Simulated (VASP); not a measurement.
Here is a VASP 6.6.1 calculation.

Contents of INCAR:

```
SYSTEM = ScAl3
PREC = Accurate
ENCUT = 520
EDIFF = 1E-6
ISMEAR = 0
SIGMA = 0.1
LREAL = .FALSE.
LASPH = .TRUE.
NELM = 60
ALGO = Normal
ISIF = 2
LWAVE = .FALSE.
LCHARG = .TRUE.
GGA = PE
LELF = .TRUE.
LVHAR = .TRUE.
NBANDS = 18
```

File KPOINTS:

```
Automatic mesh
0
G
  10 10 10
  0 0 0
```

The input POSCAR:

```
ScAl3
1.0
    4.1970327616      0.0000000000      0.0000000000
    0.0000000000      4.1970327616      0.0000000000
    0.0000000000      0.0000000000      4.1970327616
Sc Al
1 3
Direct
    0.0000000000      0.0000000000      0.0000000000
    0.5000000000      0.0000000000      0.5000000000
    0.0000000000      0.5000000000      0.5000000000
    0.5000000000      0.5000000000      0.0000000000
```

Potentials or basis: VASP PAW PBE potentials, release 64 (Sc_sv, Al).

Launch:

```console
$ cat potpaw_PBE.64/Sc_sv/POTCAR potpaw_PBE.64/Al/POTCAR > POTCAR
$ mpirun -np 1 vasp_std > vasp.out
```

(1) What does it give for the pressure?

(2) What does it give for the band gap on the k mesh?

## Answers

(1) -5.0 GPa.

(2) zero (bands 10 and 11 overlap by 3.65 eV).

Caveat: the cell differs from its parent crystal (strained); the cell stands under tension.

Time and hardware: the PBE single point behind this (4 atoms in its input) took 60 s of wall time on one MPI rank of AMD EPYC 7R13 (Zen 3). The host was shared, so the time is rough.
